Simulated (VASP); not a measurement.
Write the native input for VASP 6.6.1 that does the following.

```
Task                   : single point
Functional             : PBE
Potentials or basis    : VASP PAW PBE potentials, release 64 (Ba_sv, Zr_sv, O)
Cutoff                 : 600 eV
k mesh                 : 6 × 6 × 6
Occupations            : gaussian, width 0.02 eV
Spin                   : no spin polarisation
Dipole correction      : no
Further INCAR settings : ALGO = Normal; EDIFF = 1e-06; NBANDS = 28
```

The structure of BaZrO3 lies in POSCAR:

```
BaZrO3
1.0
    4.2272125876      0.0000000000      0.0000000000
    0.0000000000      4.2272125876      0.0000000000
    0.0000000000      0.0000000000      4.2272125876
Ba Zr O
1 1 3
Direct
    0.0000000000      0.0000000000      0.0000000000
    0.5000000000      0.5000000000      0.5000000000
    0.5000000000      0.5000000000      0.0000000000
    0.0000000000      0.5000000000      0.5000000000
    0.5000000000      0.0000000000      0.5000000000
```

The input as run:

INCAR

```
SYSTEM = BaZrO3
PREC = Accurate
ENCUT = 600
EDIFF = 1E-6
ISMEAR = 0
SIGMA = 0.02
LREAL = .FALSE.
LASPH = .TRUE.
NELM = 120
ALGO = Normal
ISIF = 2
LWAVE = .FALSE.
LCHARG = .TRUE.
GGA = PE
LELF = .TRUE.
LVHAR = .TRUE.
NBANDS = 28
GGA_COMPAT = .FALSE.
```

KPOINTS

```
regular mesh
0
G
  6 6 6
  0 0 0
```

Potentials or basis: VASP PAW PBE potentials, release 64 (Ba_sv, Zr_sv, O).

Launch:

```bash
$ cat potpaw_PBE.64/Ba_sv/POTCAR potpaw_PBE.64/Zr_sv/POTCAR potpaw_PBE.64/O/POTCAR > POTCAR
$ mpirun -np 1 vasp_std > vasp.out
```

It gave:

| Item | Value |
| --- | --- |
| Pressure | 0.8 GPa |
| Band gap on the k mesh | 3.13 eV (least direct gap 3.38 eV) |

Caveat: spin-orbit coupling is left out, which moves the levels of the heavy elements.

Run time: 47 s on 1 thread of Intel(R) Xeon(R) Processor (Emerald Rapids), with other jobs on the host, peak memory 0.23 GiB.
